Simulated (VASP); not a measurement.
# Hg (P6/mmm) in VASP: single point with PBE+D3(BJ)

Aim: the single point of Hg with PBE+D3(BJ).

Everything below comes from runs of VASP 6.6.1. Logs are shortened: lines on timing, memory, paths and dates and some standing lists are left out, and cuts for length are marked.

## Step 1: The cell of the first run

Symmetry: P6/mmm, No. 191, hexagonal system. Conventional cell: a = 5.161 Å, b = 5.161 Å, c = 3.042 Å, α = 90.00°, β = 90.00°, γ = 120.00°. Within 3.9 Å of Hg (site symmetry -6m2) lie 11 Hg at 2.98 to 3.35 Å. Within 4.0 Å of Hg (site symmetry 6/mmm) lie 14 Hg at 3.04 to 3.35 Å.

## Step 2: Single point, PBE+D3(BJ) (23.39 Å³/atom)

File INCAR:

```
SYSTEM = Hg
PREC = Accurate
ENCUT = 550
EDIFF = 1E-6
ISMEAR = 0
SIGMA = 0.1
LREAL = .FALSE.
LASPH = .TRUE.
NELM = 120
ALGO = Normal
ISIF = 2
LWAVE = .FALSE.
LCHARG = .FALSE.
GGA = PE
IVDW = 12
NBANDS = 37
GGA_COMPAT = .FALSE.
```

File KPOINTS:

```
Automatic mesh
0
G
  9 9 14
  0 0 0
```

File POSCAR:

```
Hg
1.0
    5.1613051589      0.0000000000      0.0000000000
   -2.5806525795      4.4698213843      0.0000000000
    0.0000000000      0.0000000000      3.0417646075
Hg
3
Direct
    0.3333333333      0.6666666667      0.5000000000
    0.0000000000      0.0000000000      0.0000000000
    0.6666666667      0.3333333333      0.5000000000
```

Potentials or basis: VASP PAW PBE potentials, release 64 (Hg_sv_GW).

On the command line:

```bash
cat potpaw_PBE.64/Hg_sv_GW/POTCAR > POTCAR
mpirun -np 1 vasp_std > vasp.out
```

OUTCAR:

```text
SYSTEM = Hg
   PREC = Accurate
   ENCUT = 550
   EDIFF = 1E-6
   ISMEAR = 0
   LREAL = .FALSE.
   LASPH = .TRUE.
   NELM = 120
   ISIF = 2
   GGA = PE
   IVDW = 12
 IVDW          = 12

 ion  position               nearest neighbor table
   1  0.333  0.667  0.500-   3 2.98   3 2.98   3 2.98
   2  0.000  0.000  0.000-
   3  0.667  0.333  0.500-   1 2.98   1 2.98   1 2.98

  LATTYP: Found a hexagonal cell.
 ALAT       =     5.1613051589
 C/A-ratio  =     0.5893401986

  Lattice vectors:

 A1 = (   5.1613051589,   0.0000000000,   0.0000000000)
 A2 = (  -2.5806525795,   4.4698213843,   0.0000000000)
 A3 = (   0.0000000000,   0.0000000000,   3.0417646075)

Analysis of symmetry for initial positions (statically):
=====================================================================
 Subroutine PRICEL returns:
 Original cell was already a primitive cell.

 Routine SETGRP: Setting up the symmetry group for a
 hexagonal supercell.

 Subroutine GETGRP returns: Found 24 space group operations
 (whereof 24 operations were pure point group operations)
 out of a pool of 24 trial point group operations.

The static configuration has the point symmetry D_6h.

Analysis of symmetry for dynamics (positions and initial velocities):
=====================================================================
 Subroutine PRICEL returns:
 Original cell was already a primitive cell.

 Routine SETGRP: Setting up the symmetry group for a
 hexagonal supercell.

 Subroutine GETGRP returns: Found 24 space group operations
 (whereof 24 operations were pure point group operations)
 out of a pool of 24 trial point group operations.

The dynamic configuration has the point symmetry D_6h.

 Subroutine INISYM returns: Found 24 space group operations
 (whereof 24 operations are pure point group operations),
 and found     1 'primitive' translations

----------------------------------------------------------------------------------------

                                     Primitive cell

  volume of cell :      70.1739

  direct lattice vectors                    reciprocal lattice vectors
     5.161305159  0.000000000  0.000000000     0.193749443  0.111861293  0.000000000
    -2.580652580  4.469821384  0.000000000     0.000000000  0.223722586  0.000000000
     0.000000000  0.000000000  3.041764608     0.000000000  0.000000000  0.328756537

  length of vectors
     5.161305159  5.161305159  3.041764608     0.223722586  0.223722586  0.328756537

  position of ions in fractional coordinates (direct lattice)
     0.333333333  0.666666667  0.500000000
     0.000000000  0.000000000  0.000000000
     0.666666667  0.333333333  0.500000000

  ion indices of the primitive-cell ions
   primitive index   ion index
                 1           1
                 2           2
                 3           3

----------------------------------------------------------------------------------------

 KPOINTS: Automatic mesh

Automatic generation of k-mesh.
 Grid dimensions read from file:
 generate k-points for:    9    9   14

 Generating k-lattice:

  Cartesian coordinates                     Fractional coordinates (reciprocal lattice)
     0.021527716  0.012429033  0.000000000     0.111111111  0.000000000  0.000000000
     0.000000000  0.024858065  0.000000000     0.000000000  0.111111111  0.000000000
     0.000000000  0.000000000  0.023482610     0.000000000  0.000000000  0.071428571

  Length of vectors
     0.024858065  0.024858065  0.023482610

  Shift w.r.t. Gamma in fractional coordinates (k-lattice)
     0.000000000  0.000000000  0.000000000

 Subroutine IBZKPT returns following result:
 ===========================================

 Found     96 irreducible k-points:

 Following reciprocal coordinates:
            Coordinates               Weight
  0.000000  0.000000  0.000000      1.000000
  0.111111  0.000000  0.000000      6.000000
  0.222222 -0.000000  0.000000      6.000000
  0.333333 -0.000000  0.000000      6.000000
  0.444444 -0.000000  0.000000      6.000000
  0.111111  0.111111  0.000000      6.000000
[... 16 lines left out ...]
  0.333333  0.222222  0.071429     24.000000
  0.333333  0.333333  0.071429      4.000000
 [... further k-points ...]
   k-points           NKPTS =     96   k-points in BZ     NKDIM =     96   number of bands    NBANDS=     37
   number of dos      NEDOS =    301   number of ions     NIONS =      3
   total plane-waves  NPLWV =  38400
   dimension x,y,z NGX =    40 NGY =   40 NGZ =   24
   dimension x,y,z NGXF=    80 NGYF=   80 NGZF=   48
   ions per type =               3
   NGX,Y,Z   is equivalent  to a cutoff of  12.88, 12.88, 13.12 a.u.
   NGXF,Y,Z  is equivalent  to a cutoff of  25.77, 25.77, 26.23 a.u.
 SYSTEM =  Hg
   PREC   = accura    normal or accurate (medium, high low for compatibility)
   ISTART =      0    job   : 0-new  1-cont  2-samecut
   ICHARG =      2    charge: 1-file 2-atom 10-const
   ISPIN  =      1    spin polarized calculation?
   LNONCOLLINEAR =      F non collinear calculations
   LSORBIT =      F    spin-orbit coupling
   LASPH  =      T    aspherical Exc in radial PAW
   ENCUT  =  550.0 eV  40.42 Ry    6.36 a.u.   9.87  9.87  5.82*2*pi/ulx,y,z
   NELM   =    120;   NELMIN=  2; NELMDL= -5     # of ELM steps
   EDIFF  = 0.1E-05   stopping-criterion for ELM
   LREAL  =      F    real-space projection
   EDIFFG = 0.1E-04   stopping-criterion for IOM
   NSW    =      0    number of steps for IOM
   IBRION =     -1    ionic relax: 0-MD 1-quasi-New 2-CG
   NFREE  =      0    steps in history (QN), initial steepest desc. (CG)
   ISIF   =      2    stress and relaxation
   ISYM   =      2    0-nonsym 1-usesym 2-fastsym
   POTIM  = 0.5000    time-step for ionic-motion
   TEBEG  =    0.0;   TEEND  =   0.0 temperature during run
   PSTRESS=    0.0 pullay stress
   NELECT =      60.0000    total number of electrons
   NUPDOWN=      -1.0000    fix difference up-down
   EMIN   =  10.00;   EMAX   =-10.00  energy-range for DOS
   EFERMI =   0.00;   METHOD = LEGACY
   ISMEAR =     0;   SIGMA  =   0.10  broadening in eV -4-tet -1-fermi 0-gaus
   EFERMI_NEDOS =   21; number of points for ismear=-14 and -15
   IALGO  =     38    algorithm
   IMIX   =      4    mixing-type and parameters
     AMIX     =   0.40;   BMIX     =  1.00
     AMIX_MAG =   1.60;   BMIX_MAG =  1.00
  volume/ion in A,a.u.               =      23.39       157.85
  Fermi-wavevector in a.u.,A,eV,Ry     =   1.553818  2.936290 32.849231  2.414350
  Thomas-Fermi vector in A             =   2.657994
   LORBIT       =      0    0 simple, 1 ext, 2 COOP (PROOUT), +10 PAW based schemes
   GGA     = PE    functional components
   LHFCALC =     F    Hartree Fock is set to
   AEXX    =    0.0000 exact exchange contribution
   IVDW    =    12    specifies the selected vdW correction
   LEPSILON=     F    determine dielectric tensor
   LRPA    =     F    only Hartree local field effects (RPA)
 non-spin polarized calculation
 Gauss-broadening in eV      SIGMA  =   0.10
  energy-cutoff  :      550.00
  volume of cell :       70.17
 maximum number of plane-waves:      2085
 NGX is ok and might be reduce to    40

 number of electron      59.9999991 magnetization

 Free energy of the ion-electron system (eV)
  ---------------------------------------------------
  ext. energy  EPLUGINS =         0.00000000
  ---------------------------------------------------
  free energy    TOTEN  =        -0.30700079 eV

  energy without entropy =       -0.30359324  energy(sigma->0) =       -0.30529702

 E-fermi :   6.0476     XC(G=0): -11.3649

 val. band max:        6.0312475990   @ k =   0.1111   0.1111   0.3571
 cond. band min:       6.0504047964   @ k =   0.1111   0.0000   0.2857
 fundamental gap:      0.0191571974
 Fermi energy:         6.0476394170

 k-point     1 :       0.0000    0.0000    0.0000
  band No.  band energies     occupation
      1    -108.8752      2.00000
      2    -108.8730      2.00000
      3    -108.6904      2.00000
      4     -57.2350      2.00000
      5     -57.2350      2.00000
      6     -57.1992      2.00000
[... 29 lines left out ...]
     36      20.1159      0.00000
     37      20.1856      0.00000

 k-point     2 :       0.1111    0.0000    0.0000
  band No.  band energies     occupation
      1    -108.8751      2.00000
      2    -108.8731      2.00000
      3    -108.6904      2.00000
      4     -57.2352      2.00000
      5     -57.2341      2.00000
      6     -57.1999      2.00000
[... 29 lines left out ...]
     36      19.8618      0.00000
     37      20.0602      0.00000

 k-point     3 :       0.2222   -0.0000    0.0000
  band No.  band energies     occupation
      1    -108.8750      2.00000
      2    -108.8732      2.00000
      3    -108.6904      2.00000
      4     -57.2360      2.00000
      5     -57.2318      2.00000
      6     -57.2022      2.00000
[... 29 lines left out ...]
     36      18.1919      0.00000
     37      18.5987      0.00000

 k-point     4 :       0.3333   -0.0000    0.0000
  band No.  band energies     occupation
      1    -108.8747      2.00000
      2    -108.8735      2.00000
      3    -108.6904      2.00000
      4     -57.2369      2.00000
      5     -57.2284      2.00000
      6     -57.2055      2.00000
[... 29 lines left out ...]
     36      16.1585      0.00000
     37      17.0451      0.00000
[... 683 lines left out ...]
      1    -108.8745      2.00000
      2    -108.8736      2.00000
      3    -108.6904      2.00000
      4     -57.2371      2.00000
      5     -57.2256      2.00000
      6     -57.2081      2.00000
[... 29 lines left out ...]
     36      15.6125      0.00000
     37      18.2082      0.00000

 k-point    23 :       0.3333    0.2222    0.0714
  band No.  band energies     occupation
      1    -108.8743      2.00000
      2    -108.8738      2.00000
      3    -108.6904      2.00000
      4     -57.2375      2.00000
      5     -57.2217      2.00000
      6     -57.2120      2.00000
[... 29 lines left out ...]
     36      16.4308      0.00000
     37      16.9555      0.00000

 k-point    24 :       0.3333    0.3333    0.0714
  band No.  band energies     occupation
      1    -108.8741      2.00000
      2    -108.8741      2.00000
      3    -108.6904      2.00000
      4     -57.2377      2.00000
      5     -57.2169      2.00000
      6     -57.2169      2.00000
[... 29 lines left out ...]
     36      16.6197      0.00000
     37      17.1592      0.00000

 [... further k-points ...]

------------------------ aborting loop because EDIFF is reached ----------------------------------------

 Edisp (eV)   -1.34399

 E8    (eV) :    -0.6088

  FORCE on cell =-STRESS in cart. coord.  units (eV):
  Direction    XX          YY          ZZ          XY          YZ          ZX
  --------------------------------------------------------------------------------------
  -------------------------------------------------------------------------------------
  Total       1.28483     1.28483     1.35270    -0.00000     0.00000     0.00000
  in kB      29.33466    29.33466    30.88417    -0.00000     0.00000     0.00000
  external pressure =       29.85 kB  Pullay stress =        0.00 kB

 VOLUME and BASIS-vectors are now :
 -----------------------------------------------------------------------------
  energy-cutoff  :      550.00
  volume of cell :       70.17
      direct lattice vectors                 reciprocal lattice vectors
     5.161305159  0.000000000  0.000000000     0.193749443  0.111861293  0.000000000
    -2.580652580  4.469821384  0.000000000     0.000000000  0.223722586  0.000000000
     0.000000000  0.000000000  3.041764608     0.000000000  0.000000000  0.328756537

 POSITION                                       TOTAL-FORCE (eV/Angst)
 -----------------------------------------------------------------------------------
     -0.00000      2.97988      1.52088        -0.000000     -0.000000     -0.000000
      0.00000      0.00000      0.00000        -0.000000      0.000000      0.000000
      2.58065      1.48994      1.52088         0.000000      0.000000      0.000000
 -----------------------------------------------------------------------------------
    total drift:                                0.000000      0.000000      0.000000

  FREE ENERGIE OF THE ION-ELECTRON SYSTEM (eV)
  ---------------------------------------------------
  free  energy   TOTEN  =        -1.6509921668 eV

  energy  without entropy=       -1.6475846263  energy(sigma->0) =       -1.64928840
```

It took 3.2 min on 1 thread of Intel Xeon Platinum 8259CL at 2.50GHz (Skylake/Cascade Lake), shared host; peak memory 0.37 GiB.

What came out:

- Free energy: -1.6510 eV
- Pressure: 3.0 GPa
- Band gap on the k mesh: zero (bands 30 and 31 overlap by 4.62 eV)
- Dispersion energy per atom: -0.448 eV

Caveat: spin-orbit coupling is left out, which moves the levels of the heavy elements.
